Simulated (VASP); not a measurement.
# Fe (P6_3/mmc) in VASP: electric field gradients with LDA

Aim: the electric field gradients of Fe with LDA.

Everything below comes from runs of VASP 6.6.1. Logs are shortened: lines on timing, memory, paths and dates and some standing lists are left out, and cuts for length are marked.

**1. The cell of the first run**

The structure is hexagonal, space group P6_3/mmc (No. 194). The conventional cell has a = 2.406 Å, b = 2.406 Å, c = 3.805 Å, α = 90.00°, β = 90.00°, γ = 120.00°. Fe (site symmetry -6m2) has 12 Fe at 2.36 to 2.41 Å within 3.1 Å.

This isn't the form of Fe at room conditions, which is bcc.

**2. Electric field gradients, LDA**

The input, INCAR:

```
SYSTEM = Fe
  PREC = Accurate
  ENCUT = 520
  EDIFF = 1E-8
  ISMEAR = 0
  SIGMA = 0.05
  LREAL = .FALSE.
  LASPH = .TRUE.
  NELM = 100
  ALGO = Normal
  ISIF = 2
  LWAVE = .FALSE.
  LCHARG = .FALSE.
  LEFG = .TRUE.
  NBANDS = 15
```

The input, KPOINTS:

```
regular mesh
0
G
  22 22 12
  0 0 0
```

The input, POSCAR:

```
Fe
1.0
    2.4064184730      0.0000000000      0.0000000000
   -1.2032092365      2.0840195297      0.0000000000
    0.0000000000      0.0000000000      3.8054675020
Fe
2
Direct
    0.3333333333      0.6666666667      0.2500000000
    0.6666666667      0.3333333333      0.7500000000
```

Potentials or basis: VASP PAW LDA potentials, release 64 (Fe).

Command:

```bash
cat potpaw_LDA.64/Fe/POTCAR > POTCAR
mpirun -np 1 vasp_std > vasp.out
```

OUTCAR:

```text
SYSTEM = Fe
   PREC = Accurate
   ENCUT = 520
   EDIFF = 1E-8
   ISMEAR = 0
   LREAL = .FALSE.
   LASPH = .TRUE.
   NELM = 100
   ISIF = 2

 ion  position               nearest neighbor table
   1  0.333  0.667  0.250-   2 2.36   2 2.36   2 2.36   2 2.36   2 2.36   2 2.36
   2  0.667  0.333  0.750-   1 2.36   1 2.36   1 2.36   1 2.36   1 2.36   1 2.36

  LATTYP: Found a hexagonal cell.
 ALAT       =     2.4064184730
 C/A-ratio  =     1.5813822678

  Lattice vectors:

 A1 = (   2.4064184730,   0.0000000000,   0.0000000000)
 A2 = (  -1.2032092365,   2.0840195297,   0.0000000000)
 A3 = (   0.0000000000,   0.0000000000,   3.8054675020)

Analysis of symmetry for initial positions (statically):
=====================================================================
 Subroutine PRICEL returns:
 Original cell was already a primitive cell.

 Routine SETGRP: Setting up the symmetry group for a
 hexagonal supercell.

 Subroutine GETGRP returns: Found 24 space group operations
 (whereof 12 operations were pure point group operations)
 out of a pool of 24 trial point group operations.

The static configuration has the point symmetry D_3d.
 The point group associated with its full space group is D_6h.

Analysis of symmetry for dynamics (positions and initial velocities):
=====================================================================
 Subroutine PRICEL returns:
 Original cell was already a primitive cell.

 Routine SETGRP: Setting up the symmetry group for a
 hexagonal supercell.

 Subroutine GETGRP returns: Found 24 space group operations
 (whereof 12 operations were pure point group operations)
 out of a pool of 24 trial point group operations.

The dynamic configuration has the point symmetry D_3d.
 The point group associated with its full space group is D_6h.

 Subroutine INISYM returns: Found 24 space group operations
 (whereof 12 operations are pure point group operations),
 and found     1 'primitive' translations

----------------------------------------------------------------------------------------

                                     Primitive cell

  volume of cell :      19.0845

  direct lattice vectors                    reciprocal lattice vectors
     2.406418473  0.000000000  0.000000000     0.415555321  0.239920976  0.000000000
    -1.203209237  2.084019530  0.000000000     0.000000000  0.479841952  0.000000000
     0.000000000  0.000000000  3.805467502     0.000000000  0.000000000  0.262779803

  length of vectors
     2.406418473  2.406418473  3.805467502     0.479841952  0.479841952  0.262779803

  position of ions in fractional coordinates (direct lattice)
     0.333333333  0.666666667  0.250000000
     0.666666667  0.333333333  0.750000000

  ion indices of the primitive-cell ions
   primitive index   ion index
                 1           1
                 2           2

----------------------------------------------------------------------------------------

 KPOINTS: regular mesh

Automatic generation of k-mesh.
 Grid dimensions read from file:
 generate k-points for:   22   22   12

 Generating k-lattice:

  Cartesian coordinates                     Fractional coordinates (reciprocal lattice)
     0.018888878  0.010905499  0.000000000     0.045454545  0.000000000  0.000000000
     0.000000000  0.021810998  0.000000000     0.000000000  0.045454545  0.000000000
     0.000000000  0.000000000  0.021898317     0.000000000  0.000000000  0.083333333

  Length of vectors
     0.021810998  0.021810998  0.021898317

  Shift w.r.t. Gamma in fractional coordinates (k-lattice)
     0.000000000  0.000000000  0.000000000

 Subroutine IBZKPT returns following result:
 ===========================================

[... 37 lines left out ...]
 SYSTEM =  Fe
   PREC   = accura    normal or accurate (medium, high low for compatibility)
   ISTART =      0    job   : 0-new  1-cont  2-samecut
   ICHARG =      2    charge: 1-file 2-atom 10-const
   ISPIN  =      1    spin polarized calculation?
   LNONCOLLINEAR =      F non collinear calculations
   LSORBIT =      F    spin-orbit coupling
   LASPH  =      T    aspherical Exc in radial PAW
   ENCUT  =  520.0 eV  38.22 Ry    6.18 a.u.   4.47  4.47  7.08*2*pi/ulx,y,z
   NELM   =    100;   NELMIN=  2; NELMDL= -5     # of ELM steps
   EDIFF  = 0.1E-07   stopping-criterion for ELM
   LREAL  =      F    real-space projection
   EDIFFG = 0.1E-06   stopping-criterion for IOM
   NSW    =      0    number of steps for IOM
   IBRION =     -1    ionic relax: 0-MD 1-quasi-New 2-CG
   NFREE  =      0    steps in history (QN), initial steepest desc. (CG)
   ISIF   =      2    stress and relaxation
   ISYM   =      2    0-nonsym 1-usesym 2-fastsym
   POTIM  = 0.5000    time-step for ionic-motion
   TEBEG  =    0.0;   TEEND  =   0.0 temperature during run
   PSTRESS=    0.0 pullay stress
   NELECT =      16.0000    total number of electrons
   NUPDOWN=      -1.0000    fix difference up-down
   EMIN   =  10.00;   EMAX   =-10.00  energy-range for DOS
   EFERMI =   0.00;   METHOD = LEGACY
   ISMEAR =     0;   SIGMA  =   0.05  broadening in eV -4-tet -1-fermi 0-gaus
   EFERMI_NEDOS =   21; number of points for ismear=-14 and -15
   IALGO  =     38    algorithm
   IMIX   =      4    mixing-type and parameters
     AMIX     =   0.40;   BMIX     =  1.00
     AMIX_MAG =   1.60;   BMIX_MAG =  1.00
  volume/ion in A,a.u.               =       9.54        64.39
  Fermi-wavevector in a.u.,A,eV,Ry     =   1.543670  2.917114 32.421561  2.382918
  Thomas-Fermi vector in A             =   2.649300
   LORBIT       =      0    0 simple, 1 ext, 2 COOP (PROOUT), +10 PAW based schemes
   GGA     = CA    functional components
   LHFCALC =     F    Hartree Fock is set to
   AEXX    =    0.0000 exact exchange contribution
   IVDW    =     0    specifies the selected vdW correction
   LEPSILON=     F    determine dielectric tensor
   LRPA    =     F    only Hartree local field effects (RPA)
 non-spin polarized calculation
 Gauss-broadening in eV      SIGMA  =   0.05
  energy-cutoff  :      520.00
  volume of cell :       19.08
 maximum number of plane-waves:       537
 NGX is ok and might be reduce to    18
   NGX =  9   NGY =  9   NGZ = 15

 number of electron      15.9999994 magnetization

 Free energy of the ion-electron system (eV)
  ---------------------------------------------------
  ext. energy  EPLUGINS =         0.00000000
  ---------------------------------------------------
  free energy    TOTEN  =       -18.82686993 eV

  energy without entropy =      -18.82452781  energy(sigma->0) =      -18.82569887

 E-fermi :   7.5425     XC(G=0): -14.4588

 val. band max:        7.5373616524   @ k =   0.2273   0.0455   0.2500
 cond. band min:       7.5531411392   @ k =   0.2273   0.0909   0.1667
 fundamental gap:      0.0157794868
 Fermi energy:         7.5425123306

 k-point     1 :       0.0000    0.0000    0.0000
  band No.  band energies     occupation
      1      -1.6960      2.00000
      2       2.1934      2.00000
      3       5.7105      2.00000
      4       5.7105      2.00000
      5       5.8468      2.00000
      6       6.2285      2.00000
      7       6.2285      2.00000
      8       6.6096      2.00000
      9       6.6096      2.00000
     10       8.1814      0.00000
     11       8.3327      0.00000
     12       8.3327      0.00000
     13      17.0216      0.00000
     14      30.0748      0.00000
[... 401 lines left out ...]
      2       3.0177      2.00000
      3       4.7130      2.00000
      4       4.9663      2.00000
      5       5.8879      2.00000
      6       5.9601      2.00000
      7       6.5590      2.00000
      8       6.5849      2.00000
      9       6.6099      2.00000
     10       7.0808      2.00000
     11       8.5155      0.00000
     12      12.6085      0.00000
     13      17.1159      0.00000
     14      25.2338      0.00000
     15      26.7897      0.00000

 [... further k-points ...]

------------------------ aborting loop because EDIFF is reached ----------------------------------------

  FORCE on cell =-STRESS in cart. coord.  units (eV):
  Direction    XX          YY          ZZ          XY          YZ          ZX
  --------------------------------------------------------------------------------------
  -------------------------------------------------------------------------------------
  Total       -0.0279477     -0.0279477     -0.0504207      0.0000000      0.0000000     -0.0000000
  in kB       -2.3462608     -2.3462608     -4.2329072      0.0000000      0.0000000     -0.0000000
  external PRESSURE =      -2.9751430 kB  Pullay stress =       0.0000000 kB

 VOLUME and BASIS-vectors are now :
 -----------------------------------------------------------------------------
  energy-cutoff  :      520.00
  volume of cell :       19.08
      direct lattice vectors                 reciprocal lattice vectors
     2.406418473  0.000000000  0.000000000     0.415555321  0.239920976  0.000000000
    -1.203209237  2.084019530  0.000000000     0.000000000  0.479841952  0.000000000
     0.000000000  0.000000000  3.805467502     0.000000000  0.000000000  0.262779803

 POSITION                                       TOTAL-FORCE (eV/Angst)
 -----------------------------------------------------------------------------------
     -0.00000      1.38935      0.95137        -0.000000      0.000000      0.000000
      1.20321      0.69467      2.85410         0.000000      0.000000      0.000000
 -----------------------------------------------------------------------------------
    total drift:                                0.000000     -0.000000     -0.000000

  FREE ENERGIE OF THE ION-ELECTRON SYSTEM (eV)
  ---------------------------------------------------
  free  energy   TOTEN  =       -18.8268699332 eV

  energy  without entropy=      -18.8245278083  energy(sigma->0) =      -18.82569887

 Electric field gradients (V/A^2)
---------------------------------------------------------------------
 ion       V_xx      V_yy      V_zz      V_xy      V_xz      V_yz
---------------------------------------------------------------------
   1       3.990     3.991    -7.982     0.001     0.000    -0.000
   2       3.990     3.991    -7.982     0.001    -0.000     0.000
---------------------------------------------------------------------

 Electric field gradients after diagonalization (V/A^2)
 (convention: |V_zz| > |V_xx| > |V_yy|)
----------------------------------------------------------------------
 ion       V_xx      V_yy      V_zz     asymmetry (V_yy - V_xx)/ V_zz
----------------------------------------------------------------------
   1       3.992     3.990    -7.982       0.000
   2       3.992     3.990    -7.982       0.000
----------------------------------------------------------------------

           NMR quadrupolar parameters

 Cq : quadrupolar parameter    Cq=e*Q*V_zz/h
 eta: asymmetry parameters     (V_yy - V_xx)/ V_zz
 Q  : nuclear electric quadrupole moment in mb (millibarn)
----------------------------------------------------------------------
 ion       Cq(MHz)       eta       Q (mb)
----------------------------------------------------------------------
   1      -0.019       0.000       1.000
   2      -0.019       0.000       1.000
----------------------------------------------------------------------
```

Run time: 1.8 min. Hardware: 1 thread of Intel Xeon 8259CL, shared host; peak memory 0.2 GiB.

What came out:

- Free energy: -18.8269 eV
- Pressure: -0.3 GPa
- Band gap on the k mesh: zero (bands 8 and 9 overlap by 2.09 eV)
- Largest electric field gradient by atom: Fe -8.0 V/Å²

Stress tensor (GPa, compression positive):
```
-0.23  0.00  0.00
 0.00 -0.23  0.00
 0.00  0.00 -0.42
```

Levels at points of the mesh, in eV from the Fermi level:
```tsv
k point	band 5	band 6	band 7	band 8	band 9	band 10	band 11	band 12
(0.00, 0.00, 0.00)	-1.70	-1.31	-1.31	-0.93	-0.93	0.64	0.79	0.79
(0.50, 0.00, 0.00)	-2.14	-1.66	-1.17	0.91	1.16	1.20	2.95	5.25
(0.00, 0.00, 0.50)	-1.96	-1.96	-1.96	-1.96	0.36	0.36	0.36	0.36
(0.50, 0.00, 0.50)	-0.71	-0.71	0.14	0.14	1.06	1.06	2.70	2.70
```

Electric field gradients, principal values (V/Å²):
```
atom  least  middle  greatest (by size)
1 Fe  3.990   3.992              -7.982
2 Fe  3.990   3.992              -7.982
```

Caveat: without QUAD_EFG the Cq values of the log hold for a quadrupole moment of 1 mb, not for the nuclei; the run has no spin polarisation. Spin polarisation is off, so any magnetic state and its effect on volume and gap are missing.
